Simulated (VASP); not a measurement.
# Si3N4 (P6_3/m) in VASP: notebook

Si3N4 is run at these levels: LDA; tasks: single point, relaxation of cell and atoms.

Program: VASP 6.6.1. These are calculated values, not measurements. Logs are shortened: lines on timing, memory, paths and dates and some standing lists are left out, and cuts for length are marked.

## Step 1: The cell of the first run

Symmetry: P6_3/m, No. 176, hexagonal system. Conventional cell: a = 7.574 Å, b = 7.574 Å, c = 2.891 Å, α = 90.00°, β = 90.00°, γ = 120.00°. Si (site symmetry m) has 4 N at 1.72 to 1.73 Å within 2.3 Å. Within 2.3 Å of N (site symmetry m) lie 3 Si at 1.73 Å. N (site symmetry -6) has 3 Si at 1.72 Å within 2.3 Å.

## Step 2: Single point, LDA

Input file INCAR:

```
SYSTEM = Si3N4
PREC     = Accurate       ! precision mode
ENCUT    = 520            ! plane-wave cutoff, eV
EDIFF    = 1E-7           ! SCF threshold, eV
ISMEAR   = 0              ! smearing method
SIGMA    = 0.01           ! smearing width, eV
LREAL    = .False.        ! projectors in reciprocal space
LASPH    = .True.         ! aspherical terms in the spheres
NELM     = 100            ! most SCF steps
ALGO     = Normal         ! electronic algorithm
ISIF     = 2              ! what is computed and relaxed
LWAVE    = .False.        ! write WAVECAR
LCHARG   = .False.        ! write CHGCAR
GGA      = CA             ! functional
NBANDS   = 45             ! bands
```

Input file KPOINTS:

```
Automatic mesh
0
Gamma
  4 4 8
  0 0 0
```

Input file POSCAR:

```
Si3N4
1.0
    7.5735462711      0.0000000000      0.0000000000
   -3.7867731355      6.5588834675      0.0000000000
    0.0000000000      0.0000000000      2.8914168313
Si N
6 8
Direct
    0.7674664007      0.1738352945      0.2500000000
    0.5936311062      0.7674664007      0.7500000000
    0.8261647055      0.5936311062      0.2500000000
    0.2325335993      0.8261647055      0.7500000000
    0.4063688938      0.2325335993      0.2500000000
    0.1738352945      0.4063688938      0.7500000000
    0.0295155704      0.3301311402      0.2500000000
    0.6993844301      0.0295155704      0.7500000000
    0.6698688598      0.6993844301      0.2500000000
    0.9704844296      0.6698688598      0.7500000000
    0.3006155699      0.9704844296      0.2500000000
    0.3301311402      0.3006155699      0.7500000000
    0.6666666667      0.3333333333      0.2500000000
    0.3333333333      0.6666666667      0.7500000000
```

Potentials or basis: VASP PAW LDA potentials, release 64 (Si, N).

Run with:

```sh
$ cat potpaw_LDA.64/Si/POTCAR potpaw_LDA.64/N/POTCAR > POTCAR
$ mpirun -np 1 vasp_std > vasp.out
```

OUTCAR:

```text
SYSTEM = Si3N4
   PREC = Accurate
   ENCUT = 520
   EDIFF = 1E-7
   ISMEAR = 0
   LREAL = .False.
   LASPH = .True.
   NELM = 100
   ISIF = 2
   GGA = CA

 ion  position               nearest neighbor table
   1  0.767  0.174  0.250-  13 1.72   8 1.73   8 1.73   7 1.73   3 2.98   5 2.98   2 3.04   2 3.04
                             6 3.04   6 3.04
   2  0.594  0.767  0.750-  14 1.72   9 1.73   9 1.73   8 1.73   4 2.98   6 2.98   3 3.04   3 3.04
                             1 3.04   1 3.04
   3  0.826  0.594  0.250-  13 1.72  10 1.73  10 1.73   9 1.73   1 2.98   5 2.98   2 3.04   2 3.04
                             4 3.04   4 3.04
   4  0.233  0.826  0.750-  14 1.72  11 1.73  11 1.73  10 1.73   6 2.98   2 2.98   5 3.04   5 3.04
                             3 3.04   3 3.04
   5  0.406  0.233  0.250-  13 1.72  12 1.73  12 1.73  11 1.73   1 2.98   3 2.98   6 3.04   6 3.04
                             4 3.04   4 3.04
   6  0.174  0.406  0.750-  14 1.72   7 1.73   7 1.73  12 1.73   4 2.98   2 2.98   5 3.04   5 3.04
                             1 3.04   1 3.04
   7  0.030  0.330  0.250-   6 1.73   6 1.73   1 1.73
   8  0.699  0.030  0.750-   1 1.73   1 1.73   2 1.73
   9  0.670  0.699  0.250-   2 1.73   2 1.73   3 1.73
  10  0.970  0.670  0.750-   3 1.73   3 1.73   4 1.73
  11  0.301  0.970  0.250-   4 1.73   4 1.73   5 1.73
  12  0.330  0.301  0.750-   5 1.73   5 1.73   6 1.73
  13  0.667  0.333  0.250-   1 1.72   3 1.72   5 1.72
  14  0.333  0.667  0.750-   4 1.72   6 1.72   2 1.72

  LATTYP: Found a hexagonal cell.
 ALAT       =     7.5735462711
 C/A-ratio  =     0.3817784599

  Lattice vectors:

 A1 = (   7.5735462711,   0.0000000000,   0.0000000000)
 A2 = (  -3.7867731355,   6.5588834675,   0.0000000000)
 A3 = (   0.0000000000,   0.0000000000,   2.8914168313)

Analysis of symmetry for initial positions (statically):
=====================================================================
 Subroutine PRICEL returns:
 Original cell was already a primitive cell.

 Routine SETGRP: Setting up the symmetry group for a
 hexagonal supercell.

 Subroutine GETGRP returns: Found 12 space group operations
 (whereof  6 operations were pure point group operations)
 out of a pool of 24 trial point group operations.

The static configuration has the point symmetry S_6 .
 The point group associated with its full space group is C_6h.

Analysis of symmetry for dynamics (positions and initial velocities):
=====================================================================
 Subroutine PRICEL returns:
 Original cell was already a primitive cell.
[... 144 lines left out ...]
   EFERMI_NEDOS =   21; number of points for ismear=-14 and -15
   IALGO  =     38    algorithm
   IMIX   =      4    mixing-type and parameters
     AMIX     =   0.40;   BMIX     =  1.00
     AMIX_MAG =   1.60;   BMIX_MAG =  1.00
  volume/ion in A,a.u.               =      10.26        69.23
  Fermi-wavevector in a.u.,A,eV,Ry     =   1.250417  2.362945 21.273288  1.563543
  Thomas-Fermi vector in A             =   2.384412
   LORBIT       =      0    0 simple, 1 ext, 2 COOP (PROOUT), +10 PAW based schemes
   GGA     = CA    functional components
   LHFCALC =     F    Hartree Fock is set to
   AEXX    =    0.0000 exact exchange contribution
   IVDW    =     0    specifies the selected vdW correction
   LEPSILON=     F    determine dielectric tensor
   LRPA    =     F    only Hartree local field effects (RPA)
 non-spin polarized calculation
 Gauss-broadening in eV      SIGMA  =   0.01
  energy-cutoff  :      520.00
  volume of cell :      143.63
 maximum number of plane-waves:      3894
   NGX = 29   NGY = 29   NGZ = 11

 number of electron      63.9999999 magnetization

 Free energy of the ion-electron system (eV)
  ---------------------------------------------------
  ext. energy  EPLUGINS =         0.00000000
  ---------------------------------------------------
  free energy    TOTEN  =      -126.53769901 eV

  energy without entropy =     -126.53769901  energy(sigma->0) =     -126.53769901

 E-fermi :   6.8884     XC(G=0): -11.2338

 val. band max:        6.7612177413   @ k =   0.0000   0.0000   0.1250
 cond. band min:      10.9826278664   @ k =   0.0000   0.0000   0.0000
 fundamental gap:      4.2214101251
 Fermi energy:         6.8883594908

 k-point     1 :       0.0000    0.0000    0.0000
  band No.  band energies     occupation
      1     -11.4214      2.00000
      2      -9.8934      2.00000
      3      -9.8934      2.00000
      4      -9.2653      2.00000
      5      -9.1230      2.00000
      6      -9.1230      2.00000
[... 929 lines left out ...]
     43      14.2684      0.00000
     44      14.2684      0.00000
 [bands above 44 left out]

------------------------ aborting loop because EDIFF is reached ----------------------------------------

  FORCE on cell =-STRESS in cart. coord.  units (eV):
  Direction    XX          YY          ZZ          XY          YZ          ZX
  --------------------------------------------------------------------------------------
  -------------------------------------------------------------------------------------
  Total        0.3545105      0.3545105      0.3508178     -0.0000000     -0.0000000      0.0000000
  in kB        3.9545751      3.9545751      3.9133820     -0.0000001     -0.0000000      0.0000000
  external PRESSURE =       3.9408440 kB  Pullay stress =       0.0000000 kB

 VOLUME and BASIS-vectors are now :
 -----------------------------------------------------------------------------
  energy-cutoff  :      520.00
  volume of cell :      143.63
      direct lattice vectors                 reciprocal lattice vectors
     7.573546271  0.000000000  0.000000000     0.132038541  0.076232487  0.000000000
    -3.786773135  6.558883468  0.000000000     0.000000000  0.152464974  0.000000000
     0.000000000  0.000000000  2.891416831     0.000000000  0.000000000  0.345851207

 POSITION                                       TOTAL-FORCE (eV/Angst)
 -----------------------------------------------------------------------------------
      5.15417      1.14017      0.72285         0.000335     -0.001011     -0.000000
      1.58967      5.03372      2.16856         0.001043     -0.000216     -0.000000
      4.00905      3.89356      0.72285         0.000708      0.000795     -0.000000
     -1.36739      5.41872      2.16856        -0.000335      0.001011     -0.000000
      2.19710      1.52516      0.72285        -0.001043      0.000216     -0.000000
     -0.22228      2.66533      2.16856        -0.000708     -0.000795     -0.000000
     -1.02659      2.16529      0.72285        -0.005377     -0.003014      0.000000
      5.18505      0.19359      2.16856        -0.000079     -0.006164      0.000000
      2.42487      4.58718      0.72285         0.005299     -0.003150      0.000000
      4.81337      4.39359      2.16856         0.005377      0.003014      0.000000
     -1.39828      6.36529      0.72285         0.000079      0.006164     -0.000000
      1.36190      1.97170      2.16856        -0.005299      0.003150     -0.000000
      3.78677      2.18629      0.72285         0.000000      0.000000     -0.000000
     -0.00000      4.37259      2.16856        -0.000000      0.000000      0.000000
 -----------------------------------------------------------------------------------
    total drift:                                0.000000     -0.000000     -0.000000

  FREE ENERGIE OF THE ION-ELECTRON SYSTEM (eV)
  ---------------------------------------------------
  free  energy   TOTEN  =      -126.5376990101 eV

  energy  without entropy=     -126.5376990101  energy(sigma->0) =     -126.53769901
```

OSZICAR:

```text
N       E                     dE             d eps       ncg     rms          rms(c)
DAV:   1     0.266386598120E+03    0.26639E+03   -0.31945E+04  1808   0.132E+03
DAV:   2    -0.123154375300E+03   -0.38954E+03   -0.36970E+03  2339   0.267E+02
DAV:   3    -0.144631799054E+03   -0.21477E+02   -0.21332E+02  2304   0.659E+01
DAV:   4    -0.144938031709E+03   -0.30623E+00   -0.30534E+00  2296   0.846E+00
DAV:   5    -0.144944942244E+03   -0.69105E-02   -0.69037E-02  2195   0.123E+00    0.304E+01
DAV:   6    -0.127065585342E+03    0.17879E+02   -0.64235E+01  2145   0.317E+01    0.144E+01
DAV:   7    -0.126736003999E+03    0.32958E+00   -0.30724E+00  2312   0.647E+00    0.616E+00
DAV:   8    -0.126568897603E+03    0.16711E+00   -0.18810E-01  2171   0.203E+00    0.224E+00
DAV:   9    -0.126537234389E+03    0.31663E-01   -0.36154E-02  2256   0.913E-01    0.281E-01
DAV:  10    -0.126537656052E+03   -0.42166E-03   -0.31102E-03  2187   0.258E-01    0.167E-01
DAV:  11    -0.126537697680E+03   -0.41628E-04   -0.37345E-04  2128   0.999E-02    0.416E-02
DAV:  12    -0.126537699254E+03   -0.15734E-05   -0.36228E-05  2272   0.265E-02    0.172E-02
DAV:  13    -0.126537698845E+03    0.40910E-06   -0.69161E-06  2160   0.137E-02    0.406E-03
DAV:  14    -0.126537698932E+03   -0.87637E-07   -0.11032E-06  2280   0.504E-03    0.253E-03
DAV:  15    -0.126537699010E+03   -0.77889E-07   -0.56333E-07  1960   0.330E-03
   1 F= -.12653770E+03 E0= -.12653770E+03  d E =-.551361E-74
```

stdout:

```text
POSCAR found type information on POSCAR SiN
 POSCAR found :  2 types and      14 ions
 scaLAPACK will be used
 LDA part: xc-table for (Slater(with rela. corr.)+CA(PZ))
 , standard interpolation
 POSCAR, INCAR and KPOINTS ok, starting setup
 FFT: planning ... GRIDC
 FFT: planning ... GRID_SOFT
 FFT: planning ... GRID
 WAVECAR not read
 entering main loop
```

It took 1.8 min on 1 thread of Intel Xeon 6975P-C, shared host; peak memory 0.25 GiB.

Results:

```
Free energy            : -126.5377 eV
Pressure               : 0.4 GPa
Largest force          : 0.006 eV/Å
Band gap on the k mesh : 4.22 eV (least direct gap 4.41 eV)
```

Forces on the atoms (eV/Å):
```
Si   0.000 -0.001  0.000
Si   0.001  0.000  0.000
Si   0.001  0.001  0.000
Si   0.000  0.001  0.000
Si  -0.001  0.000  0.000
Si  -0.001 -0.001  0.000
N   -0.005 -0.003  0.000
N    0.000 -0.006  0.000
N    0.005 -0.003  0.000
N    0.005  0.003  0.000
N    0.000  0.006  0.000
N   -0.005  0.003  0.000
N    0.000  0.000  0.000
N    0.000  0.000  0.000
```

A k mesh can miss the band edges.

## Step 3: Relaxation of cell and atoms, LDA

This run uses another cell than the first one, of 10.40 Å³/atom.

Input file INCAR:

```
PREC = Accurate
ENCUT = 600
EDIFF = 1E-7
ISMEAR = 0
SIGMA = 0.01
LREAL = False
LASPH = True
NELM = 80
ALGO = Normal
ISIF = 3
LWAVE = False
LCHARG = False
IBRION = 2
NSW = 80
EDIFFG = -0.002
```

Input file KPOINTS:

```
Automatic mesh
0
Gamma
  4 4 8
```

Input file POSCAR:

```
Si3N4
1.0
    7.6044000000      0.0000000000      0.0000000000
   -3.8022000000      6.5856035805      0.0000000000
    0.0000000000      0.0000000000      2.9063000000
Si N
6 8
Direct
    0.7684770000      0.1745570000      0.2500000000
    0.5939200000      0.7684770000      0.7500000000
    0.8254430000      0.5939200000      0.2500000000
    0.2315230000      0.8254430000      0.7500000000
    0.4060800000      0.2315230000      0.2500000000
    0.1745570000      0.4060800000      0.7500000000
    0.0305000000      0.3302400000      0.2500000000
    0.7002600000      0.0305000000      0.7500000000
    0.6697600000      0.7002600000      0.2500000000
    0.9695000000      0.6697600000      0.7500000000
    0.2997400000      0.9695000000      0.2500000000
    0.3302400000      0.2997400000      0.7500000000
    0.6666666667      0.3333333333      0.2500000000
    0.3333333333      0.6666666667      0.7500000000
```

Potentials or basis: VASP PAW LDA potentials, release 64 (Si, N).

Run with:

```sh
$ cat potpaw_LDA.64/Si/POTCAR potpaw_LDA.64/N/POTCAR > POTCAR
$ mpirun -np 1 vasp_std > vasp.out
```

Wall time 17 min (1 thread of Intel Xeon 6975P-C, shared host); peak memory 0.3 GiB.

It converged, with:

| Property | Result |
| --- | --- |
| Free energy | -126.5456 eV |
| Relaxed volume | 10.27 Å³/atom |
| Relaxed cell | a = 7.577 Å, b = 7.577 Å, c = 2.892 Å, α = 90.00°, β = 90.00°, γ = 120.00° |
| Space group after relaxing (to 0.1 Å) | P6_3/m (No. 176) |
| Energy gained by relaxing | 1.2 meV/atom |
| Ionic steps | 15 |
| Pressure after relaxing | 0.0 GPa |
| Band gap on the k mesh | 4.22 eV (least direct gap 4.41 eV) |

The path:
```tsv
step	energy change (eV)	largest force (eV/Å)	pressure (GPa)	volume (Å³)
1	0.0000	0.0502	-2.96	145.55
2	0.0158	0.0857	4.39	141.53
3	-0.0160	0.0301	0.00	143.87
4	-0.0160	0.0304	0.06	143.83
5	-0.0163	0.0229	0.05	143.83
6	-0.0166	0.0401	0.05	143.81
7	-0.0167	0.0250	0.01	143.83
8	-0.0168	0.0304	-0.11	143.87
9	-0.0168	0.0208	-0.07	143.86
10	-0.0169	0.0132	-0.03	143.83
11	-0.0170	0.0123	0.05	143.77
12	-0.0170	0.0117	0.04	143.78
13	-0.0170	0.0069	0.00	143.80
14	-0.0170	0.0056	-0.03	143.81
15	-0.0170	0.0019	0.00	143.80
```

Final structure:
```cif
data_structure
_symmetry_space_group_name_H-M 'P 1'
_symmetry_Int_Tables_number 1
_cell_length_a 7.5768
_cell_length_b 7.5768
_cell_length_c 2.8923
_cell_angle_alpha 90.000
_cell_angle_beta 90.000
_cell_angle_gamma 120.000
_cell_volume 143.80
loop_
_atom_site_label
_atom_site_type_symbol
_atom_site_fract_x
_atom_site_fract_y
_atom_site_fract_z
_atom_site_occupancy
Si1 Si 0.76741 0.17379 0.25000 1
Si2 Si 0.59363 0.76741 0.75000 1
Si3 Si 0.82621 0.59363 0.25000 1
Si4 Si 0.23259 0.82621 0.75000 1
Si5 Si 0.40637 0.23259 0.25000 1
Si6 Si 0.17379 0.40637 0.75000 1
N1 N 0.02945 0.33010 0.25000 1
N2 N 0.69934 0.02945 0.75000 1
N3 N 0.66990 0.69934 0.25000 1
N4 N 0.97055 0.66990 0.75000 1
N5 N 0.30066 0.97055 0.25000 1
N6 N 0.33010 0.30066 0.75000 1
N7 N 0.66667 0.33333 0.25000 1
N8 N 0.33333 0.66667 0.75000 1
```

Levels at points of the mesh, in eV from the valence-band top:
```tsv
k point	band 29	band 30	band 31	band 32	band 33	band 34	band 35	band 36
(0.00, 0.00, 0.00)	-1.32	-0.47	-0.37	-0.19	4.22	4.69	4.86	4.86
(0.50, 0.00, 0.00)	-1.39	-0.78	-0.33	-0.25	4.55	4.65	4.79	5.25
(0.00, 0.00, 0.50)	-1.65	-1.65	-1.40	-1.40	4.58	4.58	4.58	4.58
(0.50, 0.00, 0.50)	-1.53	-1.53	-1.08	-1.08	4.68	4.68	5.72	5.72
```

A k mesh can miss the band edges. LDA usually gives volumes a few per cent too small.
